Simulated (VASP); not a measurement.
# MgO in VASP: further runs

Runs on MgO. Level: PBE. Tasks: single point.

Program: VASP 6.6.1. These are calculated values, not measurements. Logs are shortened: lines on timing, memory, paths and dates and some standing lists are left out, and cuts for length are marked.

## 1. The cell of the first run

The cell holds a slab with vacuum, 2 atoms: a = 3.179 Å, b = 3.179 Å, c = 28.000 Å, α = 90.00°, β = 90.00°, γ = 120.00°.

## 2. Single point, PBE

INCAR

```
PREC = Accurate ; ENCUT = 520
EDIFF = 1E-6 ; ISMEAR = 0
SIGMA = 0.02 ; LREAL = False
LASPH = True ; NELM = 120
ALGO = Normal ; ISIF = 2
LWAVE = False ; LCHARG = True
LDIPOL = True ; IDIPOL = 3
DIPOL = 0.5 0.5 0.500 ; GGA = PE
LELF = True ; LVHAR = True
LVACPOTAV = True ; NBANDS = 11
GGA_COMPAT = False ; NELMDL = -8
```

KPOINTS

```
Automatic mesh
0
Gamma
  9 9 1
```

POSCAR

```
MgO
1.0
    3.1790000000      0.0000000000      0.0000000000
   -1.5895000000      2.7530947586      0.0000000000
    0.0000000000      0.0000000000     28.0000000000
Mg O
1 1
Direct
    0.3333333333      0.6666666667      0.5127500000
    0.6666666667      0.3333333333      0.4872500000
```

Potentials or basis: VASP PAW PBE potentials, release 64 (Mg, O).

On the command line:

```
cat potpaw_PBE.64/Mg/POTCAR potpaw_PBE.64/O/POTCAR > POTCAR
mpirun -np 1 vasp_std > vasp.out
```

OUTCAR:

```text
PREC = Accurate
   ENCUT = 520
   EDIFF = 1E-6
   ISMEAR = 0
   LREAL = False
   LASPH = True
   NELM = 120
   ISIF = 2
   GGA = PE
   NELMDL = -8

 ion  position               nearest neighbor table
   1  0.333  0.667  0.513-   2 1.97   2 1.97   2 1.97
   2  0.667  0.333  0.487-   1 1.97   1 1.97   1 1.97

  LATTYP: Found a hexagonal cell.
 ALAT       =     3.1790000000
 C/A-ratio  =     8.8078011953

  Lattice vectors:

 A1 = (   3.1790000000,   0.0000000000,   0.0000000000)
 A2 = (  -1.5895000000,   2.7530947586,   0.0000000000)
 A3 = (   0.0000000000,   0.0000000000,  28.0000000000)

Analysis of symmetry for initial positions (statically):
=====================================================================
 Subroutine PRICEL returns:
 Original cell was already a primitive cell.

 Routine SETGRP: Setting up the symmetry group for a
 hexagonal supercell.

 Subroutine GETGRP returns: Found  6 space group operations
 (whereof  6 operations were pure point group operations)
 out of a pool of 24 trial point group operations.

The static configuration has the point symmetry C_3v.

Analysis of symmetry for dynamics (positions and initial velocities):
=====================================================================
 Subroutine PRICEL returns:
 Original cell was already a primitive cell.

 Routine SETGRP: Setting up the symmetry group for a
 hexagonal supercell.

 Subroutine GETGRP returns: Found  6 space group operations
 (whereof  6 operations were pure point group operations)
 out of a pool of 24 trial point group operations.

The dynamic configuration has the point symmetry C_3v.

 Subroutine INISYM returns: Found  6 space group operations
 (whereof  6 operations are pure point group operations),
 and found     1 'primitive' translations

----------------------------------------------------------------------------------------

                                     Primitive cell

  volume of cell :     245.0585

  direct lattice vectors                    reciprocal lattice vectors
     3.179000000  0.000000000  0.000000000     0.314564328  0.181613800  0.000000000
    -1.589500000  2.753094759  0.000000000     0.000000000  0.363227599  0.000000000
     0.000000000  0.000000000 28.000000000     0.000000000  0.000000000  0.035714286

  length of vectors
     3.179000000  3.179000000 28.000000000     0.363227599  0.363227599  0.035714286

  position of ions in fractional coordinates (direct lattice)
     0.333333333  0.666666667  0.512750000
     0.666666667  0.333333333  0.487250000

  ion indices of the primitive-cell ions
   primitive index   ion index
                 1           1
                 2           2

----------------------------------------------------------------------------------------

 KPOINTS: Automatic mesh

Automatic generation of k-mesh.
 Grid dimensions read from file:
 generate k-points for:    9    9    1

 Generating k-lattice:

  Cartesian coordinates                     Fractional coordinates (reciprocal lattice)
     0.034951592  0.020179311  0.000000000     0.111111111  0.000000000  0.000000000
     0.000000000  0.040358622  0.000000000     0.000000000  0.111111111  0.000000000
     0.000000000  0.000000000  0.035714286     0.000000000  0.000000000  1.000000000

  Length of vectors
     0.040358622  0.040358622  0.035714286

  Shift w.r.t. Gamma in fractional coordinates (k-lattice)
     0.000000000  0.000000000  0.000000000

 Subroutine IBZKPT returns following result:
 ===========================================

 Found     12 irreducible k-points:

 Following reciprocal coordinates:
            Coordinates               Weight
  0.000000  0.000000  0.000000      1.000000
  0.111111  0.000000  0.000000      6.000000
  0.222222  0.000000  0.000000      6.000000
  0.333333  0.000000  0.000000      6.000000
  0.444444  0.000000  0.000000      6.000000
  0.111111  0.111111  0.000000      6.000000
  0.222222  0.111111  0.000000     12.000000
  0.333333  0.111111  0.000000     12.000000
  0.444444  0.111111  0.000000      6.000000
  0.222222  0.222222  0.000000      6.000000
  0.333333  0.222222  0.000000     12.000000
  0.333333  0.333333  0.000000      2.000000
   k-points           NKPTS =     12   k-points in BZ     NKDIM =     12   number of bands    NBANDS=     11
   number of dos      NEDOS =    301   number of ions     NIONS =      2
   total plane-waves  NPLWV = 120960
   dimension x,y,z NGX =    24 NGY =   24 NGZ =  210
   dimension x,y,z NGXF=    48 NGYF=   48 NGZF=  420
   ions per type =               1   1
   NGX,Y,Z   is equivalent  to a cutoff of  12.55, 12.55, 12.47 a.u.
   NGXF,Y,Z  is equivalent  to a cutoff of  25.10, 25.10, 24.94 a.u.
 SYSTEM =  unknown system
   PREC   = accura    normal or accurate (medium, high low for compatibility)
   ISTART =      0    job   : 0-new  1-cont  2-samecut
   ICHARG =      2    charge: 1-file 2-atom 10-const
   ISPIN  =      1    spin polarized calculation?
   LNONCOLLINEAR =      F non collinear calculations
   LSORBIT =      F    spin-orbit coupling
   LASPH  =      T    aspherical Exc in radial PAW
   ENCUT  =  520.0 eV  38.22 Ry    6.18 a.u.   5.91  5.91 52.06*2*pi/ulx,y,z
   NELM   =    120;   NELMIN=  2; NELMDL= -8     # of ELM steps
   EDIFF  = 0.1E-05   stopping-criterion for ELM
   LREAL  =      F    real-space projection
[... 7 lines left out ...]
   TEBEG  =    0.0;   TEEND  =   0.0 temperature during run
   PSTRESS=    0.0 pullay stress
   NELECT =       8.0000    total number of electrons
   NUPDOWN=      -1.0000    fix difference up-down
   EMIN   =  10.00;   EMAX   =-10.00  energy-range for DOS
   EFERMI =   0.00;   METHOD = LEGACY
   ISMEAR =     0;   SIGMA  =   0.02  broadening in eV -4-tet -1-fermi 0-gaus
   EFERMI_NEDOS =   21; number of points for ismear=-14 and -15
   IALGO  =     38    algorithm
   IMIX   =      4    mixing-type and parameters
     AMIX     =   0.40;   BMIX     =  1.00
     AMIX_MAG =   1.60;   BMIX_MAG =  1.00
  volume/ion in A,a.u.               =     122.53       826.87
  Fermi-wavevector in a.u.,A,eV,Ry     =   0.523217  0.988736  3.724672  0.273756
  Thomas-Fermi vector in A             =   1.542392
   LORBIT       =      0    0 simple, 1 ext, 2 COOP (PROOUT), +10 PAW based schemes
   GGA     = PE    functional components
   LHFCALC =     F    Hartree Fock is set to
   AEXX    =    0.0000 exact exchange contribution
   IVDW    =     0    specifies the selected vdW correction
   LEPSILON=     F    determine dielectric tensor
   LRPA    =     F    only Hartree local field effects (RPA)
 non-spin polarized calculation
 Gauss-broadening in eV      SIGMA  =   0.02
  energy-cutoff  :      520.00
  volume of cell :      245.06
 maximum number of plane-waves:      6632
 NGX is ok and might be reduce to    24
   NGX = 11   NGY = 11   NGZ =105

 number of electron       7.9999999 magnetization

 dipolmoment           0.000000      0.000000     -0.259030 electrons x Angstroem

 Free energy of the ion-electron system (eV)
  ---------------------------------------------------
  ext. energy  EPLUGINS =         0.00000000
  ---------------------------------------------------
  free energy    TOTEN  =        -9.76874802 eV

  energy without entropy =       -9.76874802  energy(sigma->0) =       -9.76874802

 E-fermi :  -4.9233     XC(G=0):  -1.5002

 val. band max:       -5.0417806689   @ k =   0.0000   0.0000   0.0000
 cond. band min:      -4.1010017790   @ k =   0.0000   0.0000   0.0000
 fundamental gap:      0.9407788899
 Fermi energy:        -4.9233278923

 k-point     1 :       0.0000    0.0000    0.0000
  band No.  band energies     occupation
      1     -20.6206      2.00000
      2      -7.2252      2.00000
      3      -5.0418      2.00000
      4      -5.0418      2.00000
      5      -4.1010      0.00000
      6      -1.9878      0.00000
      7      -1.4101      0.00000
      8      -0.3969      0.00000
      9       0.9015      0.00000
     10       2.1779      0.00000
     11       3.0327      0.00000

 k-point     2 :       0.1111    0.0000    0.0000
  band No.  band energies     occupation
      1     -20.5693      2.00000
      2      -7.0971      2.00000
      3      -5.3892      2.00000
      4      -5.0860      2.00000
      5      -3.8879      0.00000
      6      -1.7392      0.00000
      7      -1.1600      0.00000
      8      -0.1397      0.00000
      9       1.1755      0.00000
     10       2.4715      0.00000
     11       3.2493      0.00000

 k-point     3 :       0.2222    0.0000    0.0000
  band No.  band energies     occupation
      1     -20.4366      2.00000
      2      -6.8238      2.00000
      3      -5.9887      2.00000
      4      -5.1950      2.00000
      5      -3.3715      0.00000
      6      -1.0126      0.00000
      7      -0.4291      0.00000
      8       0.5991      0.00000
      9       1.9382      0.00000
     10       3.2676      0.00000
     11       3.8642      0.00000

 k-point     4 :       0.3333    0.0000    0.0000
  band No.  band energies     occupation
      1     -20.2803      2.00000
      2      -6.9979      2.00000
      3      -5.9869      2.00000
      4      -5.3144      2.00000
      5      -2.5510      0.00000
      6       0.1794      0.00000
      7       0.7683      0.00000
      8       1.7756      0.00000
      9       2.6255      0.00000
     10       3.2246      0.00000
     11       4.5630      0.00000

 k-point     5 :       0.4444    0.0000    0.0000
  band No.  band energies     occupation
      1     -20.1748      2.00000
      2      -7.3220      2.00000
      3      -5.6994      2.00000
      4      -5.3899      2.00000
      5      -1.3607      0.00000
      6       0.5125      0.00000
      7       1.8607      0.00000
      8       2.4546      0.00000
      9       3.4381      0.00000
     10       3.9767      0.00000
     11       4.5469      0.00000

 k-point     6 :       0.1111    0.1111    0.0000
  band No.  band energies     occupation
      1     -20.4773      2.00000
      2      -6.8868      2.00000
      3      -5.8236      2.00000
      4      -5.1948      2.00000
      5      -3.5350      0.00000
      6      -1.2528      0.00000
      7      -0.6706      0.00000
      8       0.3568      0.00000
      9       1.6923      0.00000
     10       3.0223      0.00000
     11       3.6722      0.00000

 k-point     7 :       0.2222    0.1111    0.0000
  band No.  band energies     occupation
      1     -20.3323      2.00000
      2      -6.8148      2.00000
      3      -6.0566      2.00000
      4      -5.3821      2.00000
      5      -2.8745      0.00000
      6      -0.2946      0.00000
      7       0.2925      0.00000
      8       1.3177      0.00000
      9       2.6489      0.00000
     10       3.7888      0.00000
     11       4.2445      0.00000

 k-point     8 :       0.3333    0.1111    0.0000
  band No.  band energies     occupation
      1     -20.2006      2.00000
      2      -7.1277      2.00000
      3      -5.7828      2.00000
      4      -5.5420      2.00000
      5      -1.8587      0.00000
      6       1.1106      0.00000
      7       1.6073      0.00000
      8       1.8297      0.00000
      9       2.7686      0.00000
     10       4.0720      0.00000
     11       5.0933      0.00000

 k-point     9 :       0.4444    0.1111    0.0000
  band No.  band energies     occupation
      1     -20.1474      2.00000
      2      -7.2762      2.00000
      3      -5.6596      2.00000
      4      -5.5741      2.00000
      5      -0.7016      0.00000
      6       0.0533      0.00000
      7       2.9624      0.00000
      8       3.0992      0.00000
      9       3.5939      0.00000
     10       3.6982      0.00000
     11       4.4530      0.00000

 k-point    10 :       0.2222    0.2222    0.0000
  band No.  band energies     occupation
      1     -20.2113      2.00000
      2      -6.9550      2.00000
      3      -5.8001      2.00000
      4      -5.7472      2.00000
      5      -2.0179      0.00000
      6       0.8936      0.00000
      7       1.4849      0.00000
      8       2.4504      0.00000
      9       2.9558      0.00000
     10       3.7561      0.00000
     11       4.1112      0.00000

 k-point    11 :       0.3333    0.2222    0.0000
  band No.  band energies     occupation
      1     -20.1307      2.00000
      2      -7.0149      2.00000
      3      -6.0590      2.00000
      4      -5.5747      2.00000
      5      -0.7697      0.00000
      6       1.0937      0.00000
      7       2.5354      0.00000
      8       3.0385      0.00000
      9       3.3290      0.00000
     10       4.2277      0.00000
     11       4.7546      0.00000

 k-point    12 :       0.3333    0.3333    0.0000
  band No.  band energies     occupation
      1     -20.1031      2.00000
      2      -6.7145      2.00000
      3      -6.5233      2.00000
      4      -5.5007      2.00000
      5       0.5185      0.00000
      6       0.5357      0.00000
      7       1.8182      0.00000
      8       4.3506      0.00000
      9       4.5213      0.00000
     10       4.6129      0.00000
     11       5.0357      0.00000

------------------------ aborting loop because EDIFF is reached ----------------------------------------

  FORCE on cell =-STRESS in cart. coord.  units (eV):
  Direction    XX          YY          ZZ          XY          YZ          ZX
  --------------------------------------------------------------------------------------
  -------------------------------------------------------------------------------------
  Total        0.6308978      0.6308978     -2.2729669     -0.0000000      0.0000000      0.0000000
  in kB        4.1247713      4.1247713    -14.8605187     -0.0000000      0.0000000      0.0000000
  external PRESSURE =      -2.2036587 kB  Pullay stress =       0.0000000 kB

 VOLUME and BASIS-vectors are now :
 -----------------------------------------------------------------------------
  energy-cutoff  :      520.00
  volume of cell :      245.06
      direct lattice vectors                 reciprocal lattice vectors
     3.179000000  0.000000000  0.000000000     0.314564328  0.181613800  0.000000000
    -1.589500000  2.753094759  0.000000000     0.000000000  0.363227599  0.000000000
     0.000000000  0.000000000 28.000000000     0.000000000  0.000000000  0.035714286

 POSITION                                       TOTAL-FORCE (eV/Angst)
 -----------------------------------------------------------------------------------
     -0.00000      1.83540     14.35700         0.000000      0.000000     -3.188414
      1.58950      0.91770     13.64300        -0.000000      0.000000      3.188414
 -----------------------------------------------------------------------------------
    total drift:                               -0.000000      0.000000     -0.000391

  FREE ENERGIE OF THE ION-ELECTRON SYSTEM (eV)
  ---------------------------------------------------
  free  energy   TOTEN  =        -9.7687480189 eV

  energy  without entropy=       -9.7687480189  energy(sigma->0) =       -9.76874802

 vacuum level on the upper side and lower side of the slab        -1.985         3.371
```

Run time: 36 s. Hardware: 1 thread of Intel Xeon 8481C, shared host; peak memory 0.35 GiB.

What came out:

```yaml
Free_energy: -9.7687 eV
Largest_force: 3.188 eV/Å
Band_gap_on_the_k_mesh: 0.94 eV
```

Forces in eV/Å, atoms in the order of the input:
```
Mg   0.000  0.000 -3.188
O    0.000  0.000  3.188
```

(Continued in part 2 of 3.)
